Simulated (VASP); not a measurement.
# Cr2W (Fd-3m) in VASP: a series of runs

Cr2W is run at these levels: PBE; tasks: single point.

Everything below comes from runs of VASP 6.6.1. Logs are shortened: lines on timing, memory, paths and dates and some standing lists are left out, and cuts for length are marked.

### Step 1. The cell of the first run

Symmetry: Fd-3m, No. 227, cubic system. Conventional cell: a = 6.804 Å, b = 6.804 Å, c = 6.804 Å, α = 90.00°, β = 90.00°, γ = 90.00°. Within 3.2 Å of Cr (site symmetry -3m) lie 6 Cr at 2.41 Å and 6 W at 2.82 Å. W (site symmetry -43m) has 12 Cr at 2.82 Å and 4 W at 2.95 Å within 3.7 Å.

### Step 2. Single point, PBE

Contents of INCAR:

```
SYSTEM = Cr2W
PREC     = Accurate       ! precision mode
ENCUT    = 520            ! plane-wave cutoff, eV
EDIFF    = 1E-6           ! SCF threshold, eV
ISMEAR   = 0              ! smearing method
SIGMA    = 0.1            ! smearing width, eV
LREAL    = .FALSE.        ! projectors in reciprocal space
LASPH    = .TRUE.         ! aspherical terms in the spheres
NELM     = 100            ! most SCF steps
ALGO     = Fast           ! electronic algorithm
ISIF     = 2              ! what is computed and relaxed
LWAVE    = .FALSE.        ! write WAVECAR
LCHARG   = .TRUE.         ! write CHGCAR
GGA      = PE             ! functional
LELF     = .TRUE.         ! ELF
LVHAR    = .TRUE.       
NBANDS   = 47             ! bands
```

Contents of KPOINTS:

```
Automatic mesh
0
G
  10 10 10
  0 0 0
```

Contents of POSCAR:

```
Cr2W
1.0
    0.0000000000      3.4022406838      3.4022406838
    3.4022406838      0.0000000000      3.4022406838
    3.4022406838      3.4022406838      0.0000000000
Cr W
4 2
Direct
    0.6250000000      0.6250000000      0.6250000000
    0.1250000000      0.6250000000      0.6250000000
    0.6250000000      0.6250000000      0.1250000000
    0.6250000000      0.1250000000      0.6250000000
    0.0000000000      0.0000000000      0.0000000000
    0.2500000000      0.2500000000      0.2500000000
```

Potentials or basis: VASP PAW PBE potentials, release 64 (Cr_pv, W_sv).

Started as:

```bash
> cat potpaw_PBE.64/Cr_pv/POTCAR potpaw_PBE.64/W_sv/POTCAR > POTCAR
> mpirun -np 1 vasp_std > vasp.out
```

OUTCAR:

```text
SYSTEM = Cr2W
   PREC = Accurate
   ENCUT = 520
   EDIFF = 1E-6
   ISMEAR = 0
   LREAL = .FALSE.
   LASPH = .TRUE.
   NELM = 100
   ISIF = 2
   GGA = PE

 ion  position               nearest neighbor table
   1  0.625  0.625  0.625-   2 2.41   3 2.41   4 2.41   3 2.41   4 2.41   2 2.41   6 2.82   5 2.82
                             6 2.82   5 2.82   6 2.82   5 2.82
   2  0.125  0.625  0.625-   1 2.41   3 2.41   4 2.41   1 2.41   3 2.41   4 2.41   6 2.82   5 2.82
                             5 2.82   6 2.82   5 2.82   6 2.82
   3  0.625  0.625  0.125-   1 2.41   1 2.41   2 2.41   4 2.41   4 2.41   2 2.41   6 2.82   5 2.82
                             6 2.82   5 2.82   6 2.82   5 2.82
   4  0.625  0.125  0.625-   1 2.41   3 2.41   1 2.41   2 2.41   3 2.41   2 2.41   6 2.82   5 2.82
                             6 2.82   5 2.82   6 2.82   5 2.82
   5  0.000  0.000  0.000-   2 2.82   3 2.82   4 2.82   1 2.82   2 2.82   3 2.82   1 2.82   2 2.82
                             4 2.82   1 2.82   3 2.82   4 2.82   6 2.95   6 2.95   6 2.95   6 2.95
   6  0.250  0.250  0.250-   2 2.82   3 2.82   4 2.82   1 2.82   2 2.82   4 2.82   1 2.82   2 2.82
                             3 2.82   1 2.82   3 2.82   4 2.82   5 2.95   5 2.95   5 2.95   5 2.95

  LATTYP: Found a face centered cubic cell.
 ALAT       =     6.8044813676

  Lattice vectors:

 A1 = (   0.0000000000,   3.4022406838,   3.4022406838)
 A2 = (   3.4022406838,   0.0000000000,   3.4022406838)
 A3 = (   3.4022406838,   3.4022406838,   0.0000000000)

Analysis of symmetry for initial positions (statically):
=====================================================================
 Subroutine PRICEL returns:
 Original cell was already a primitive cell.

 Routine SETGRP: Setting up the symmetry group for a
 face centered cubic supercell.

 Subroutine GETGRP returns: Found 48 space group operations
 (whereof 24 operations were pure point group operations)
 out of a pool of 48 trial point group operations.

The static configuration has the point symmetry T_d .
 The point group associated with its full space group is O_h .

Analysis of symmetry for dynamics (positions and initial velocities):
=====================================================================
 Subroutine PRICEL returns:
 Original cell was already a primitive cell.

 Routine SETGRP: Setting up the symmetry group for a
 face centered cubic supercell.

 Subroutine GETGRP returns: Found 48 space group operations
 (whereof 24 operations were pure point group operations)
 out of a pool of 48 trial point group operations.

The dynamic configuration has the point symmetry T_d .
 The point group associated with its full space group is O_h .

 Subroutine INISYM returns: Found 48 space group operations
 (whereof 24 operations are pure point group operations),
[... 113 lines left out ...]
   TEBEG  =    0.0;   TEEND  =   0.0 temperature during run
   PSTRESS=    0.0 pullay stress
   NELECT =      76.0000    total number of electrons
   NUPDOWN=      -1.0000    fix difference up-down
   EMIN   =  10.00;   EMAX   =-10.00  energy-range for DOS
   EFERMI =   0.00;   METHOD = LEGACY
   ISMEAR =     0;   SIGMA  =   0.10  broadening in eV -4-tet -1-fermi 0-gaus
   EFERMI_NEDOS =   21; number of points for ismear=-14 and -15
   IALGO  =     68    algorithm
   IMIX   =      4    mixing-type and parameters
     AMIX     =   0.40;   BMIX     =  1.00
     AMIX_MAG =   1.60;   BMIX_MAG =  1.00
  volume/ion in A,a.u.               =      13.13        88.59
  Fermi-wavevector in a.u.,A,eV,Ry     =   1.617724  3.057054 35.606851  2.617030
  Thomas-Fermi vector in A             =   2.712102
   LORBIT       =      0    0 simple, 1 ext, 2 COOP (PROOUT), +10 PAW based schemes
   GGA     = PE    functional components
   LHFCALC =     F    Hartree Fock is set to
   AEXX    =    0.0000 exact exchange contribution
   IVDW    =     0    specifies the selected vdW correction
   LEPSILON=     F    determine dielectric tensor
   LRPA    =     F    only Hartree local field effects (RPA)
 non-spin polarized calculation
 RMM-DIIS sequential band-by-band and
 Gauss-broadening in eV      SIGMA  =   0.10
  energy-cutoff  :      520.00
  volume of cell :       78.76
 maximum number of plane-waves:      2154
   NGX = 17   NGY = 17   NGZ = 17

 number of electron      76.0000041 magnetization

 Free energy of the ion-electron system (eV)
  ---------------------------------------------------
  ext. energy  EPLUGINS =         0.00000000
  ---------------------------------------------------
  free energy    TOTEN  =       -63.62880725 eV

  energy without entropy =      -63.58303832  energy(sigma->0) =      -63.60592278

 E-fermi :  10.8384     XC(G=0): -13.6009

 val. band max:       10.8319987712   @ k =   0.5000   0.2000   0.0000
 cond. band min:      10.8403929451   @ k =   0.4000   0.4000   0.0000
 fundamental gap:      0.0083941739
 Fermi energy:        10.8384294852

 k-point     1 :       0.0000    0.0000    0.0000
  band No.  band energies     occupation
      1     -63.1411      2.00000
      2     -63.0956      2.00000
      3     -32.9387      2.00000
      4     -32.4478      2.00000
      5     -32.4478      2.00000
      6     -32.4478      2.00000
[... 1189 lines left out ...]
     46      12.4332      0.00000
     47      13.2255      0.00000

 [... further k-points ...]

------------------------ aborting loop because EDIFF is reached ----------------------------------------

  FORCE on cell =-STRESS in cart. coord.  units (eV):
  Direction    XX          YY          ZZ          XY          YZ          ZX
  --------------------------------------------------------------------------------------
  -------------------------------------------------------------------------------------
  Total       -0.1341211     -0.1341211     -0.1341211      0.0000000      0.0000000      0.0000000
  in kB       -2.7282400     -2.7282400     -2.7282400      0.0000000      0.0000000      0.0000000
  external PRESSURE =      -2.7282400 kB  Pullay stress =       0.0000000 kB

 VOLUME and BASIS-vectors are now :
 -----------------------------------------------------------------------------
  energy-cutoff  :      520.00
  volume of cell :       78.76
      direct lattice vectors                 reciprocal lattice vectors
     0.000000000  3.402240684  3.402240684    -0.146961972  0.146961972  0.146961972
     3.402240684  0.000000000  3.402240684     0.146961972 -0.146961972  0.146961972
     3.402240684  3.402240684  0.000000000     0.146961972  0.146961972 -0.146961972

 POSITION                                       TOTAL-FORCE (eV/Angst)
 -----------------------------------------------------------------------------------
      4.25280      4.25280      4.25280        -0.000000     -0.000000     -0.000000
      4.25280      2.55168      2.55168        -0.000000     -0.000000     -0.000000
      2.55168      2.55168      4.25280        -0.000000     -0.000000     -0.000000
      2.55168      4.25280      2.55168        -0.000000     -0.000000     -0.000000
      0.00000      0.00000      0.00000        -0.000000     -0.000000     -0.000000
      1.70112      1.70112      1.70112         0.000000      0.000000      0.000000
 -----------------------------------------------------------------------------------
    total drift:                                0.000000      0.000000      0.000000

  FREE ENERGIE OF THE ION-ELECTRON SYSTEM (eV)
  ---------------------------------------------------
  free  energy   TOTEN  =       -63.6288072473 eV

  energy  without entropy=      -63.5830383185  energy(sigma->0) =      -63.60592278
```

OSZICAR:

```text
N       E                     dE             d eps       ncg     rms          rms(c)
DAV:   1     0.102426092915E+04    0.10243E+04   -0.41974E+04  4434   0.199E+03
DAV:   2     0.142361197997E+01   -0.10228E+04   -0.99594E+03  4418   0.623E+02
DAV:   3    -0.689074650595E+02   -0.70331E+02   -0.66997E+02  5347   0.164E+02
[... 12 lines left out ...]
RMM:  16    -0.636288011280E+02    0.17906E-05   -0.25000E-04  6222   0.522E-02    0.605E-02
RMM:  17    -0.636288072336E+02   -0.61055E-05   -0.74141E-05  6087   0.244E-02    0.577E-02
RMM:  18    -0.636288094414E+02   -0.22078E-05   -0.13330E-05  5280   0.109E-02    0.706E-02
RMM:  19    -0.636288076087E+02    0.18327E-05   -0.45403E-06  4166   0.101E-02    0.238E-02
RMM:  20    -0.636288072473E+02    0.36139E-06   -0.30735E-06  3652   0.781E-03
   1 F= -.63628807E+02 E0= -.63605923E+02  d E =-.457689E-01
```

It took 3.6 min on 1 thread of Oxide Virtual Turin-like, shared host; peak memory 0.26 GiB.

Results:

```yaml
Free_energy: -63.6288 eV
Pressure: -0.3 GPa
Band_gap_on_the_k_mesh: zero (bands 38 and 39 overlap by 0.27 eV)
```

Caveat: spin-orbit coupling is left out, which moves the levels of the heavy elements; the run has no spin polarisation.

### Step 3. Single point, PBE, collinear spin, ferromagnetic start

This run uses another cell than the first one, of 13.27 Å³/atom.

Contents of INCAR:

```
SYSTEM = Cr2W
ALGO = Fast
EDIFF = 1E-6
ENCUT = 520
GGA = PE
ISIF = 2
ISMEAR = 0
ISPIN = 2
LASPH = .TRUE.
LCHARG = .FALSE.
LMAXMIX = 4
LORBIT = 11
LREAL = .FALSE.
LWAVE = .FALSE.
MAGMOM = 3 3 3 3 0 0
NBANDS = 51
NELM = 150
PREC = Accurate
SIGMA = 0.1
```

Contents of KPOINTS:

```
k-points
0
G
  4 4 4
  0 0 0
```

POSCAR, as its differences from that of step 2:

```diff
@@ -2,5 +2,5 @@
 1.0
-    0.0000000000      3.4022406838      3.4022406838
-    3.4022406838      0.0000000000      3.4022406838
-    3.4022406838      3.4022406838      0.0000000000
+    0.0000000000      3.4143846993      3.4143846993
+    3.4143846993      0.0000000000      3.4143846993
+    3.4143846993      3.4143846993      0.0000000000
 Cr W
```

Potentials or basis: VASP PAW PBE potentials, release 64 (Cr_pv, W_sv).

Started as:

```bash
> cat potpaw_PBE.64/Cr_pv/POTCAR potpaw_PBE.64/W_sv/POTCAR > POTCAR
> mpirun -np 1 vasp_std > vasp.out
```

Run time: 2.1 min. Hardware: 1 thread of Oxide Virtual Turin-like, shared host; peak memory 0.23 GiB.

Results (log left out):

```
Free energy                                           : -63.6261 eV
Pressure                                              : -3.5 GPa
Band gap on the k mesh                                : zero (filled and empty bands overlap)
Net moment                                            : 0.00 μB per cell
Valence electrons inside the program's atomic spheres : Cr 11.11; W 11.87
```

Levels at points of the mesh, in eV from the Fermi level:
Spin up:
```tsv
k point	band 35	band 36	band 37	band 38	band 39	band 40	band 41	band 42
(0.00, 0.00, 0.00)	-1.25	-0.10	-0.10	-0.10	0.43	0.43	0.98	0.98
(0.50, 0.00, 0.00)	-1.25	-1.11	0.09	0.09	0.39	0.39	0.74	0.74
(0.50, 0.50, 0.00)	-1.40	-1.40	-0.69	-0.69	0.38	0.38	0.95	0.95
```
Spin down:
| k point | band 34 | band 35 | band 36 | band 37 | band 38 | band 39 | band 40 | band 41 | band 42 | band 43 |
| --- | --- | --- | --- | --- | --- | --- | --- | --- | --- | --- |
| (0.00, 0.00, 0.00) | -1.25 | -1.25 | -0.10 | -0.10 | -0.10 | 0.43 | 0.43 | 0.98 | 0.98 | 0.98 |
| (0.50, 0.00, 0.00) | -1.25 | -1.25 | -1.11 | 0.09 | 0.09 | 0.39 | 0.39 | 0.74 | 0.74 | 0.83 |
| (0.50, 0.50, 0.00) | -1.73 | -1.40 | -1.40 | -0.69 | -0.69 | 0.38 | 0.38 | 0.95 | 0.95 | 0.98 |

Caveat: the k points lie up to 0.40 Å⁻¹ apart; the moments typed at the start vanished in this run; spin-orbit coupling is left out, which moves the levels of the heavy elements.

The gap in the log of VASP goes by the Fermi energy; the results here count the filled bands.